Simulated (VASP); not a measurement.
A run of VASP 6.6.1 is set up as follows.

The input POSCAR:

```
Si
1.0
   10.8655790000      0.0000000000      0.0000000000
    0.0000000000     10.8655790000      0.0000000000
    0.0000000000      0.0000000000     10.8655790000
Si
65
Direct
    0.9991330000      0.9994790000      0.9994440000
    0.9989070000      0.9992020000      0.4989850000
    0.9988380000      0.4989220000      0.9991800000
    0.9984330000      0.5012460000      0.5012390000
    0.4986330000      0.9991620000      0.9991730000
    0.5009080000      0.9988100000      0.5011680000
    0.5009080000      0.5012920000      0.9987460000
    0.5064230000      0.5066080000      0.5068550000
    0.1239460000      0.1243440000      0.1243680000
    0.1195010000      0.1200010000      0.6320890000
    0.1193390000      0.6324060000      0.1196860000
    0.1237990000      0.6256470000      0.6257100000
    0.6318800000      0.1199260000      0.1196600000
    0.6252330000      0.1241900000      0.6256380000
    0.6252580000      0.6256740000      0.1241890000
    0.6310790000      0.6315160000      0.6313190000
    0.2480710000      0.2484650000      0.9992910000
    0.2444090000      0.2447270000      0.5058990000
    0.2502400000      0.7516300000      0.9982030000
    0.2478260000      0.7506990000      0.5012000000
    0.7513410000      0.2505670000      0.9981620000
    0.7503420000      0.2481620000      0.5011340000
    0.7498860000      0.7502590000      0.9996590000
    0.7515790000      0.7519150000      0.4987520000
    0.3748690000      0.3752250000      0.1213890000
    0.3746020000      0.3749050000      0.6291660000
    0.3747920000      0.8752000000      0.1250260000
    0.3747890000      0.8750410000      0.6249750000
    0.8748130000      0.3752060000      0.1250310000
    0.8745580000      0.3751870000      0.6249650000
    0.8746800000      0.8751150000      0.1244040000
    0.8752600000      0.8756520000      0.6257290000
    0.2481300000      0.9993340000      0.2485370000
    0.2500910000      0.9983620000      0.7514590000
    0.2441020000      0.5061490000      0.2445030000
    0.2479010000      0.5011230000      0.7506810000
    0.7511920000      0.9983960000      0.2504290000
    0.7498640000      0.9996760000      0.7502230000
    0.7503490000      0.5011770000      0.2482310000
    0.7514620000      0.4988510000      0.7517950000
    0.3748930000      0.1215430000      0.3752010000
    0.3748100000      0.1249650000      0.8752020000
    0.3745810000      0.6292080000      0.3749540000
    0.3748250000      0.6250300000      0.8748720000
    0.8748370000      0.1249720000      0.3752240000
    0.8747650000      0.1244300000      0.8749930000
    0.8746440000      0.6249970000      0.3751350000
    0.8752120000      0.6256970000      0.8755920000
    0.9989360000      0.2485230000      0.2485210000
    0.9979030000      0.2505730000      0.7515340000
    0.9978690000      0.7516840000      0.2505180000
    0.9992740000      0.7502780000      0.7502860000
    0.5056650000      0.2445780000      0.2445980000
    0.5007510000      0.2481820000      0.7507920000
    0.5007670000      0.7507580000      0.2482040000
    0.4984620000      0.7519000000      0.7517840000
    0.1211470000      0.3752420000      0.3752420000
    0.1246520000      0.3752020000      0.8751280000
    0.1247020000      0.8751690000      0.3751930000
    0.1241260000      0.8751280000      0.8750270000
    0.6288480000      0.3749050000      0.3749180000
    0.6246500000      0.3751480000      0.8749470000
    0.6247400000      0.8750260000      0.3750960000
    0.6253880000      0.8755850000      0.8755660000
    0.3741780000      0.3748000000      0.3740610000
```

The input INCAR.step1:

```
SYSTEM = Si
PREC = Accurate
ENCUT = 520
ISMEAR = -1
SIGMA = 0.05
LREAL = Auto
LASPH = .TRUE.
NELM = 60
NELECT = 258.0
ISYM = 0
NBANDS = 168
GGA = PE
ALGO = Normal
EDIFF = 1E-4
LWAVE = .TRUE.
LCHARG = .FALSE.
```

Contents of INCAR.step2:

```
SYSTEM = Si
PREC = Accurate
ENCUT = 520
EDIFF = 1E-7
ISMEAR = -1
SIGMA = 0.05
LREAL = Auto
LASPH = .TRUE.
NELM = 60
ALGO = Normal
ISIF = 2
LWAVE = .FALSE.
LCHARG = .TRUE.
METAGGA = R2SCAN
LMIXTAU = .TRUE.
LELF = .TRUE.
LVHAR = .TRUE.
NELECT = 258.0
ISYM = 0
NBANDS = 168
ISTART = 1
```

File KPOINTS:

```
Automatic mesh
0
Gamma
  1 1 1
  0.25 0.25 0.25
```

Potentials or basis: VASP PAW PBE potentials, release 64 (Si).

Launch:

```console
$ cat potpaw_PBE.64/Si/POTCAR > POTCAR
$ cp INCAR.step1 INCAR
$ mpirun -np 1 vasp_std > vasp.out
$ cp INCAR.step2 INCAR
$ mpirun -np 1 vasp_std > vasp.out
```

(1) Predict the largest force.

Answers

(1) 0.331 eV/Å.

Caveat: the cell carries a net charge on a neutralising background, which shifts energy and pressure; the PAW data sets were made with another functional, which shifts forces and pressure a little.

The r2SCAN single point behind this (65 atoms in its input) took 1.8 h on one MPI rank of virtual AMD Turin. The host was shared with other jobs, which can slow a run.
